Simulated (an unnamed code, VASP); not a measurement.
**One calculation of NbRu, two programs**

Contents of POSCAR:

```
NbRu
1.0
    3.1839988984      0.0000000000      0.0000000000
    0.0000000000      3.1839988984      0.0000000000
    0.0000000000      0.0000000000      3.1839988984
Nb Ru
1 1
Direct
    0.0000000000      0.0000000000      0.0000000000
    0.5000000000      0.5000000000      0.5000000000
```

File INCAR.step1:

```
SYSTEM = NbRu
PREC = Accurate
ENCUT = 550
ISMEAR = 0
SIGMA = 0.05
LREAL = .FALSE.
LASPH = .TRUE.
NELM = 120
NBANDS = 20
GGA = PE
ALGO = Normal
EDIFF = 1E-5
LWAVE = .TRUE.
LCHARG = .FALSE.
GGA_COMPAT = .FALSE.
```

The input INCAR.step2:

```
SYSTEM = NbRu
PREC = Accurate
ENCUT = 550
EDIFF = 1E-6
ISMEAR = 0
SIGMA = 0.05
LREAL = .FALSE.
LASPH = .TRUE.
NELM = 120
ALGO = Normal
ISIF = 2
LWAVE = .FALSE.
LCHARG = .TRUE.
METAGGA = R2SCAN
LMIXTAU = .TRUE.
LELF = .TRUE.
LVHAR = .TRUE.
NBANDS = 20
ISTART = 1
GGA_COMPAT = .FALSE.
```

The input KPOINTS:

```
regular mesh
0
G
  10 10 10
  0 0 0
```

Input for the unnamed code:

```yaml
crystal:
  lattice:
    - [3.1839988984, 0.0, 0.0]
    - [0.0, 3.1839988984, 0.0]
    - [0.0, 0.0, 3.1839988984]
  atoms:
    - { symbol: Nb, position: [0.0, 0.0, 0.0] }
    - { symbol: Ru, position: [0.5, 0.5, 0.5] }
basis:
  ecutwfc: 500
  ecutrho_ratio: 4
kpoints:
  mp_grid: { grid: [10, 10, 10] }
hamiltonian:
  xc: r2scan
scf:
  occupations: { method: gaussian, width: 0.05 }
output:
  forces: true
  stress: true
  eigenvalues: true
```

Alike in both runs: task single point; functional r2SCAN; k mesh 10 × 10 × 10; occupations gaussian, width 0.05 eV; no spin polarisation.

|  | VASP | unnamed code |
| --- | --- | --- |
| version | VASP 6.6.1 | unnamed code |
| potentials or method | VASP PAW PBE potentials, release 64 (Nb_sv, Ru_pv) | scalar-relativistic, plane waves, PAW |
| plane-wave cutoff (eV) | 550 | 500 |
| valence electrons in the cell | 27 | 29 |

```tsv
	VASP	unnamed code	unnamed code less VASP
gap on the k mesh at the Fermi level (eV)	none	none	-
pressure (GPa)	-5.3	-5.5	-0.26
```

VASP's potentials were made for PBE, not for r2SCAN. A gap of «none» marks a metal or a gap that the smearing closes. With one functional, cell and mesh, what is left measures potentials, basis and numerics. VASP's potentials hold 27 valence electrons a cell and the unnamed code's 29, so a difference there can come from the potentials and not from the codes.

Time and hardware:

|  | unnamed code | VASP |
| --- | --- | --- |
| wall time | 1.4 s | not given |
| run on | 4 threads | 1 core |
| processor | Arm Neoverse V1 | Intel Xeon 8481C |
| launch command | `dft run input.yaml --threads 4 --pin off --max-ram 9216MiB --backend cpu --events-out ev --progress --plain --runs-dir out` | `mpirun -np 1 vasp_std > vasp.out` |

Each run was timed once on a shared host, so it is rough. A time includes anything else that the run computed. The unnamed code was a development build. These times show the scale of the cost.
